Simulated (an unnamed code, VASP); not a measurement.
# Two plane-wave programs on Nb

The input POSCAR:

```
Nb
1.0
    0.0000000000      2.1150000000      2.1150000000
    2.1678750000      0.0000000000      2.1150000000
    2.1678750000      2.1150000000      0.0000000000
Nb
1
Direct
    0.0000000000      0.0000000000      0.0000000000
```

Contents of INCAR.step1:

```
PREC = Accurate
ENCUT = 520
ISMEAR = 0
SIGMA = 0.15
LREAL = False
LASPH = True
NELM = 80
NBANDS = 12
GGA = PE
ALGO = Normal
EDIFF = 1E-4
LWAVE = True
LCHARG = False
```

INCAR.step2

```
PREC = Accurate
ENCUT = 520
EDIFF = 1E-7
ISMEAR = 0
SIGMA = 0.15
LREAL = False
LASPH = True
NELM = 80
ALGO = Normal
ISIF = 2
LWAVE = False
LCHARG = False
METAGGA = R2SCAN
LMIXTAU = True
NBANDS = 12
ISTART = 1
```

Contents of KPOINTS:

```
Automatic mesh
0
Gamma
  20 20 20
```

Input for the unnamed code:

```yaml
crystal:
  lattice:
    - [0.0, 2.115, 2.115]
    - [2.167875, 0.0, 2.115]
    - [2.167875, 2.115, 0.0]
  atoms:
    - { symbol: Nb, position: [0.0, 0.0, 0.0] }
basis:
  ecutwfc: 500
kpoints:
  mp_grid: { grid: [20, 20, 20] }
hamiltonian:
  xc: r2scan
scf:
  occupations: { method: gaussian, width: 0.15 }
output:
  forces: true
  stress: true
  eigenvalues: true
```

Change from the starting cell: strain +0.0250 x Voigt [1, 0, 0, 0, 0, 0], atoms carried along.

Alike in both runs: task single point; functional r2SCAN; k mesh 20 × 20 × 20; occupations gaussian, width 0.15 eV; no spin polarisation.

```csv
,VASP,unnamed code
version,VASP 6.6.1,unnamed code
potentials or method,"VASP PAW PBE potentials, release 64 (Nb_sv)","scalar-relativistic, plane waves, PAW"
plane-wave cutoff (eV),520,500
valence electrons in the cell,13,13
```

VASP gave:

* gap on the k mesh at the Fermi level (eV): none
* pressure (GPa): -6.2
* traceless stress, the component that is largest in VASP (GPa): 3.80

Task: What did the unnamed code give for the same quantities?

Result: gap on the k mesh at the Fermi level (eV): none; pressure (GPa): -6.0; traceless stress, the component that is largest in VASP (GPa): 3.83.

VASP's potentials were made for PBE, not for r2SCAN. A gap of «none» marks a metal or a gap that the smearing closes. With one functional, cell and mesh, what is left measures potentials, basis and numerics.

How long it took:

- unnamed code: 14 s of wall time on 1 thread of an Arm Neoverse V2, started by `dft run input.yaml --threads 1 --pin off --max-ram 2560MiB --backend cpu --events-out ev --progress --plain --runs-dir out`.

Each time is that of a single run on a host shared with other jobs, which can slow it. A run may also have computed things that aren't shown. The unnamed code was a development build.
